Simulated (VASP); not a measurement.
# Si11N16 (a cell with a defect) in VASP: further runs, part 2 of 2

VASP 6.6.1. Earlier steps stand in the parts before.

## (4) Single point, PBE

INCAR reads:

```
PREC = Accurate ; ENCUT = 520
EDIFF = 1E-6 ; ISMEAR = -1
SIGMA = 0.01 ; LREAL = F
LASPH = T ; NELM = 120
ALGO = Normal ; ISIF = 2
LWAVE = F ; LCHARG = F
GGA = PE ; NBANDS = 81
NELECT = 128.0 ; GGA_COMPAT = F
```

KPOINTS reads:

```
Automatic mesh
0
Gamma
  1 1 1
```

POSCAR reads:

```
Si11N16
1.0
    7.6633883300      0.0000000000      0.0000000000
   -3.8316941700      6.6366889800      0.0000000000
    0.0000000000      0.0000000000      5.8522780000
Si N
11 16
Direct
    0.2286759606      0.8248786430      0.3787550762
    0.3943739218      0.2281563901      0.1253057356
    0.8171984316      0.5916813357      0.1262207639
    0.1815287663      0.3921000378      0.3730437959
    0.5900688149      0.7709042891      0.3768125848
    0.7676799103      0.1814440911      0.1263260221
    0.2283669162      0.8255500622      0.8699272318
    0.8251556599      0.5938598316      0.6259622321
    0.1854045631      0.4003229635      0.8801282167
    0.5884881638      0.7677200205      0.8763799327
    0.7805156759      0.1861630105      0.6276996752
    0.3311225523      0.6606134494      0.3716193933
    0.6598242575      0.3322228911      0.1294196892
    0.9621318947      0.6794079116      0.3691232713
    0.3054480022      0.9611648247      0.1231735745
    0.6708240944      0.7102742066      0.1276819044
    0.3095069535      0.2755031923      0.3617432391
    0.0250993886      0.3447851793      0.1248619768
    0.7081710882      0.0353444316      0.3754261161
    0.3309809799      0.6654426648      0.8792465088
    0.7049374052      0.3490965159      0.6270060992
    0.9613466496      0.6810819391      0.8825650456
    0.2817211629      0.9353276941      0.6244366724
    0.6746461427      0.7133380838      0.6256209975
    0.3438656172      0.3178744712      0.8942669846
    0.0453455148      0.3184550318      0.6285759152
    0.7083421269      0.0337455922      0.8782253680
```

Potentials or basis: VASP PAW PBE potentials, release 64 (Si, N).

Launch:

```sh
cat potpaw_PBE.64/Si/POTCAR potpaw_PBE.64/N/POTCAR > POTCAR
mpirun -np 1 vasp_gam > vasp.out
```

OUTCAR:

```text
PREC = Accurate
   ENCUT = 520
   EDIFF = 1E-6
   ISMEAR = -1
   LREAL = F
   LASPH = T
   NELM = 120
   ISIF = 2
   GGA = PE
   NELECT = 128.0

 ion  position               nearest neighbor table
   1  0.229  0.825  0.379-  23 1.61  15 1.75  14 1.77  12 1.79   7 2.87   7 2.98   5 3.00   8 3.05
                             2 3.07   3 3.11
   2  0.394  0.228  0.125-  17 1.64  25 1.65  13 1.78  15 1.80   4 2.90   9 2.91   3 3.04   6 3.06
                             1 3.07   7 3.07
   3  0.817  0.592  0.126-  14 1.72  22 1.72  13 1.74  16 1.76   8 2.93   8 2.93   6 2.97   2 3.04
                            10 3.06   5 3.08   1 3.11   7 3.12
   4  0.182  0.392  0.373-  17 1.63  26 1.75  12 1.79  18 1.80   9 2.89   2 2.90   9 2.97   5 3.02
                            11 3.05   6 3.10
   5  0.590  0.771  0.377-  12 1.73  16 1.74  24 1.74  19 1.76  10 2.92  10 2.93   1 3.00   4 3.02
                             3 3.08   6 3.10   8 3.11  11 3.13
   6  0.768  0.181  0.126-  13 1.72  18 1.73  19 1.75  27 1.76  11 2.92  11 2.94   3 2.97   2 3.06
                             5 3.10   4 3.10  10 3.12   9 3.13
   7  0.228  0.826  0.870-  23 1.61  15 1.74  20 1.76  22 1.78   1 2.87   1 2.98  10 3.01   8 3.04
                             2 3.07   9 3.11   3 3.12
   8  0.825  0.594  0.626-  21 1.62  22 1.76  14 1.76  24 1.80   3 2.93   3 2.93  11 2.97   7 3.04
                             1 3.05  10 3.10   5 3.11
   9  0.185  0.400  0.880-  25 1.63  26 1.74  20 1.76  18 1.79   4 2.89   2 2.91  10 2.96   4 2.97
[... 7 lines left out ...]
  14  0.962  0.679  0.369-   3 1.72   8 1.76   1 1.77
  15  0.305  0.961  0.123-   7 1.74   1 1.75   2 1.80
  16  0.671  0.710  0.128-   5 1.74  10 1.74   3 1.76
  17  0.310  0.276  0.362-   4 1.63   2 1.64
  18  0.025  0.345  0.125-   6 1.73   9 1.79   4 1.80
  19  0.708  0.035  0.375-   6 1.75   5 1.76  11 1.78
  20  0.331  0.665  0.879-  10 1.72   7 1.76   9 1.76
  21  0.705  0.349  0.627-  11 1.62   8 1.62
  22  0.961  0.681  0.883-   3 1.72   8 1.76   7 1.78
  23  0.282  0.935  0.624-   7 1.61   1 1.61
  24  0.675  0.713  0.626-   5 1.74  10 1.74   8 1.80
  25  0.344  0.318  0.894-   9 1.63   2 1.65
  26  0.045  0.318  0.629-   9 1.74   4 1.75  11 1.76
  27  0.708  0.034  0.878-   6 1.76  10 1.77  11 1.78

  LATTYP: Found a hexagonal cell.
 ALAT       =     7.6633883300
 C/A-ratio  =     0.7636671597

  Lattice vectors:

 A1 = (   7.6633883300,   0.0000000000,   0.0000000000)
 A2 = (  -3.8316941700,   6.6366889800,   0.0000000000)
 A3 = (   0.0000000000,   0.0000000000,   5.8522780000)

Analysis of symmetry for initial positions (statically):
=====================================================================
 Subroutine PRICEL returns:
 Original cell was already a primitive cell.

 Routine SETGRP: Setting up the symmetry group for a
 hexagonal supercell.

 Subroutine GETGRP returns: Found  1 space group operations
 (whereof  1 operations were pure point group operations)
 out of a pool of 24 trial point group operations.

The static configuration has the point symmetry C_1 .

Analysis of symmetry for dynamics (positions and initial velocities):
=====================================================================
 Subroutine PRICEL returns:
 Original cell was already a primitive cell.

 Routine SETGRP: Setting up the symmetry group for a
 hexagonal supercell.

 Subroutine GETGRP returns: Found  1 space group operations
 (whereof  1 operations were pure point group operations)
 out of a pool of 24 trial point group operations.

The dynamic configuration has the point symmetry C_1 .

[... 105 lines left out ...]
  0.000000  0.000000  0.000000      1.000000
   k-points           NKPTS =      1   k-points in BZ     NKDIM =      1   number of bands    NBANDS=     81
   number of dos      NEDOS =    301   number of ions     NIONS =     27
   total plane-waves  NPLWV = 172800
   dimension x,y,z NGX =    60 NGY =   60 NGZ =   48
   dimension x,y,z NGXF=   120 NGYF=  120 NGZF=   96
   ions per type =              11  16
   NGX,Y,Z   is equivalent  to a cutoff of  13.02, 13.02, 13.64 a.u.
   NGXF,Y,Z  is equivalent  to a cutoff of  26.03, 26.03, 27.27 a.u.
 SYSTEM =  unknown system
   PREC   = accura    normal or accurate (medium, high low for compatibility)
   ISTART =      0    job   : 0-new  1-cont  2-samecut
   ICHARG =      2    charge: 1-file 2-atom 10-const
   ISPIN  =      1    spin polarized calculation?
   LNONCOLLINEAR =      F non collinear calculations
   LSORBIT =      F    spin-orbit coupling
   LASPH  =      T    aspherical Exc in radial PAW
   ENCUT  =  520.0 eV  38.22 Ry    6.18 a.u.  14.25 14.25 10.88*2*pi/ulx,y,z
   NELM   =    120;   NELMIN=  2; NELMDL= -5     # of ELM steps
   EDIFF  = 0.1E-05   stopping-criterion for ELM
   LREAL  =      F    real-space projection
   EDIFFG = 0.1E-04   stopping-criterion for IOM
   NSW    =      0    number of steps for IOM
   IBRION =     -1    ionic relax: 0-MD 1-quasi-New 2-CG
   NFREE  =      0    steps in history (QN), initial steepest desc. (CG)
   ISIF   =      2    stress and relaxation
   ISYM   =      2    0-nonsym 1-usesym 2-fastsym
   POTIM  = 0.5000    time-step for ionic-motion
   TEBEG  =    0.0;   TEEND  =   0.0 temperature during run
   PSTRESS=    0.0 pullay stress
   NELECT =     128.0000    total number of electrons
   NUPDOWN=      -1.0000    fix difference up-down
   EMIN   =  10.00;   EMAX   =-10.00  energy-range for DOS
   EFERMI =   0.00;   METHOD = LEGACY
   ISMEAR =    -1;   SIGMA  =   0.01  broadening in eV -4-tet -1-fermi 0-gaus
   EFERMI_NEDOS =   21; number of points for ismear=-14 and -15
   IALGO  =     38    algorithm
   IMIX   =      4    mixing-type and parameters
     AMIX     =   0.40;   BMIX     =  1.00
     AMIX_MAG =   1.60;   BMIX_MAG =  1.00
  volume/ion in A,a.u.               =      11.02        74.39
  Fermi-wavevector in a.u.,A,eV,Ry     =   1.235698  2.335131 20.775416  1.526950
  Thomas-Fermi vector in A             =   2.370337
   LORBIT       =      0    0 simple, 1 ext, 2 COOP (PROOUT), +10 PAW based schemes
   GGA     = PE    functional components
   LHFCALC =     F    Hartree Fock is set to
   AEXX    =    0.0000 exact exchange contribution
   IVDW    =     0    specifies the selected vdW correction
   LEPSILON=     F    determine dielectric tensor
   LRPA    =     F    only Hartree local field effects (RPA)
 non-spin polarized calculation
  energy-cutoff  :      520.00
  volume of cell :      297.64
 maximum number of plane-waves:      3980
 NGX is ok and might be reduce to    60
   NGX = 29   NGY = 29   NGZ = 21

 number of electron     127.9999999 magnetization

 Free energy of the ion-electron system (eV)
  ---------------------------------------------------
  ext. energy  EPLUGINS =         0.00000000
  ---------------------------------------------------
  free energy    TOTEN  =      -184.18309668 eV

  energy without entropy =     -184.18309668  energy(sigma->0) =     -184.18309668

 E-fermi :   7.2593     XC(G=0): -10.6304

 val. band max:        6.9338100401   @ k =   0.0000   0.0000   0.0000
 cond. band min:       9.6297016926   @ k =   0.0000   0.0000   0.0000
 fundamental gap:      2.6958916525
 Fermi energy:         7.2592537257

 k-point     1 :       0.0000    0.0000    0.0000
  band No.  band energies     occupation
      1     -12.4317      2.00000
      2     -11.1044      2.00000
      3     -10.8346      2.00000
      4     -10.3866      2.00000
      5     -10.0408      2.00000
      6     -10.0238      2.00000
[... 68 lines left out ...]
     75      12.5395      0.00000
     76      12.7290      0.00000
 [bands above 76 left out]

------------------------ aborting loop because EDIFF is reached ----------------------------------------

  FORCE on cell =-STRESS in cart. coord.  units (eV):
  Direction    XX          YY          ZZ          XY          YZ          ZX
  --------------------------------------------------------------------------------------
  -------------------------------------------------------------------------------------
  Total       44.5674568     36.9895286     67.5850122     -2.4938472      0.6336611      0.3589865
  in kB      239.9005192    199.1095691    363.8008690    -13.4240379      3.4109109      1.9323752
  external PRESSURE =     267.6036524 kB  Pullay stress =       0.0000000 kB

 VOLUME and BASIS-vectors are now :
 -----------------------------------------------------------------------------
  energy-cutoff  :      520.00
  volume of cell :      297.64
      direct lattice vectors                 reciprocal lattice vectors
     7.663388330  0.000000000  0.000000000     0.130490582  0.075338772  0.000000000
    -3.831694170  6.636688980  0.000000000     0.000000000  0.150677545  0.000000000
     0.000000000  0.000000000  5.852278000     0.000000000  0.000000000  0.170873632

 POSITION                                       TOTAL-FORCE (eV/Angst)
 -----------------------------------------------------------------------------------
     -1.40825      5.47446      2.21658        -0.017571     -0.005497     -0.018257
      2.14802      1.51420      0.73332         0.028032      0.000589      0.009228
      3.99537      3.92681      0.73868        -0.003591      0.008316      0.002569
     -0.11128      2.60225      2.18316        -0.031932      0.017048      0.005843
      1.56806      5.11625      2.20521         0.030808      0.009105      0.002905
      5.18779      1.20419      0.73929         0.005595     -0.008548      0.001010
[... 19 lines left out ...]
     -0.87272      2.11349      3.67860        -0.014139      0.007002      0.004388
      5.29900      0.22396      5.13962        -0.003640      0.007427     -0.003951
 -----------------------------------------------------------------------------------
    total drift:                                0.000193      0.000009      0.000070

  FREE ENERGIE OF THE ION-ELECTRON SYSTEM (eV)
  ---------------------------------------------------
  free  energy   TOTEN  =      -184.1830966763 eV

  energy  without entropy=     -184.1830966763  energy(sigma->0) =     -184.18309668
```

Wall time 93 s (1 thread of AMD EPYC 7R13, shared host); peak memory 0.35 GiB.

Results:

```
Free energy   : -184.1831 eV
Largest force : 0.045 eV/Å
```

Forces in eV/Å, atoms in the order of the input:
```
Si  -0.018 -0.005 -0.018
Si   0.028  0.001  0.009
Si  -0.004  0.008  0.003
Si  -0.032  0.017  0.006
Si   0.031  0.009  0.003
Si   0.006 -0.009  0.001
Si  -0.007 -0.002  0.015
Si   0.000  0.026  0.000
Si  -0.034  0.018  0.004
Si   0.012 -0.005 -0.001
Si   0.023 -0.017 -0.001
N   -0.027 -0.008 -0.013
N   -0.022 -0.015 -0.001
N    0.011  0.004 -0.005
N   -0.003 -0.002 -0.009
N   -0.001 -0.004  0.009
N    0.023 -0.021 -0.032
N    0.020  0.008  0.002
N    0.003  0.010  0.003
N   -0.025  0.000  0.009
N   -0.008 -0.009 -0.002
N    0.013 -0.005  0.001
N   -0.001 -0.012  0.007
N    0.009  0.001 -0.009
N    0.022 -0.003  0.019
N   -0.014  0.007  0.004
N   -0.004  0.007 -0.004
```

Caveat: the k points lie up to 1.07 Å⁻¹ apart, too coarse for converged energies, forces and pressures; the cell carries a net charge on a neutralising background, which shifts energy and pressure; the cell is charged against a uniform background, so pressure and absolute levels hang on convention.

## (5) Single point, PBE

INCAR reads:

```
SYSTEM = Si11N16
PREC = Accurate
ENCUT = 520
EDIFF = 1E-6
ISMEAR = -1
SIGMA = 0.01
LREAL = .False.
LASPH = .True.
NELM = 120
ALGO = Normal
ISIF = 2
LWAVE = .False.
LCHARG = .True.
GGA = PE
LELF = .True.
LVHAR = .True.
NELECT = 128.0
NBANDS = 81
GGA_COMPAT = .False.
```

KPOINTS reads:

```
Automatic mesh
0
Gamma
  1 1 1
  0 0 0
```

POSCAR reads:

```
Si11N16
1.0
    7.6633883300      0.0000000000      0.0000000000
   -3.8316941700      6.6366889800      0.0000000000
    0.0000000000      0.0000000000      5.8522780000
Si N
11 16
Direct
    0.2346452546      0.8384376632      0.3835699534
    0.4220449683      0.2360836864      0.0663729577
    0.8258840672      0.5953082948      0.1238275079
    0.1717640985      0.4059854256      0.3701151928
    0.5301883823      0.6437336468      0.3710999375
    0.7699815405      0.1739887169      0.1321721217
    0.2300922862      0.8265906413      0.8709276969
    0.8221097581      0.5872241432      0.6305980338
    0.1811157212      0.3995689730      0.8735770925
    0.5950736502      0.7736704274      0.8742518725
    0.7689927722      0.1833735171      0.6200898180
    0.3204203043      0.6688271838      0.3745074995
    0.6727489768      0.3361668758      0.1092444686
    0.9631445373      0.6728028108      0.3729720290
    0.3014465220      0.9712945747      0.1238755233
    0.6770644612      0.7082148966      0.1215313080
    0.3805599200      0.3805085650      0.3327485468
    0.0295659767      0.3340706498      0.1225116100
    0.7125162854      0.0546118706      0.3768508605
    0.3347938033      0.6658062497      0.8831839499
    0.6874114838      0.3438127064      0.6458280007
    0.9680556392      0.6789305652      0.8809359364
    0.2839745886      0.9466657273      0.6302294594
    0.6694178643      0.7017050240      0.6269845691
    0.3126552328      0.2862969782      0.8648920984
    0.0400055047      0.3287130083      0.6227593768
    0.7041478316      0.0337543315      0.8768676061
```

Launch:

```sh
cat potpaw_PBE.64/Si/POTCAR potpaw_PBE.64/N/POTCAR > POTCAR
mpirun -np 1 vasp_gam > vasp.out
```

Wall time 99 s (1 thread of AMD EPYC 7R13, shared host); peak memory 0.35 GiB.

It converged, with:

```yaml
Free_energy: -183.1602 eV
Largest_force: 3.459 eV/Å
```

Forces on the atoms (eV/Å):
```
Si   0.011 -0.234  0.028
Si  -1.383  0.255  3.161
Si   0.122  0.125 -0.062
Si  -0.048 -0.135 -0.179
Si   0.143  0.035 -0.167
Si   0.014 -0.104 -0.102
Si   0.037  0.188 -0.156
Si   0.126  0.003 -0.057
Si  -0.025  0.009 -0.122
Si   0.052  0.040 -0.107
Si  -0.106  0.049 -0.061
N    0.122 -0.171 -0.106
N    0.060  0.085  0.159
N    0.076  0.184 -0.128
N    0.036  0.267  0.101
N    0.045 -0.048 -0.113
N    0.122 -0.238 -0.852
N   -0.075  0.021 -0.122
N    0.097 -0.090 -0.054
N   -0.017  0.049  0.055
N    0.290  0.220 -0.257
N    0.077  0.140  0.001
N   -0.069 -0.207 -0.220
N   -0.051 -0.181 -0.113
N   -0.033 -0.196 -0.306
N    0.198 -0.069 -0.154
N    0.179  0.004 -0.066
```

Levels at points of the mesh, in eV from the Fermi level:
| k point | band 61 | band 62 | band 63 | band 64 | band 65 | band 66 | band 67 | band 68 |
| --- | --- | --- | --- | --- | --- | --- | --- | --- |
| (0.00, 0.00, 0.00) | -0.90 | -0.79 | -0.63 | -0.28 | 2.77 | 3.28 | 3.40 | 3.59 |

Caveat: the k points lie up to 1.07 Å⁻¹ apart, too coarse for converged energies, forces and pressures; the cell carries a net charge on a neutralising background, which shifts energy and pressure; the cell is charged against a uniform background, so pressure and absolute levels hang on convention.
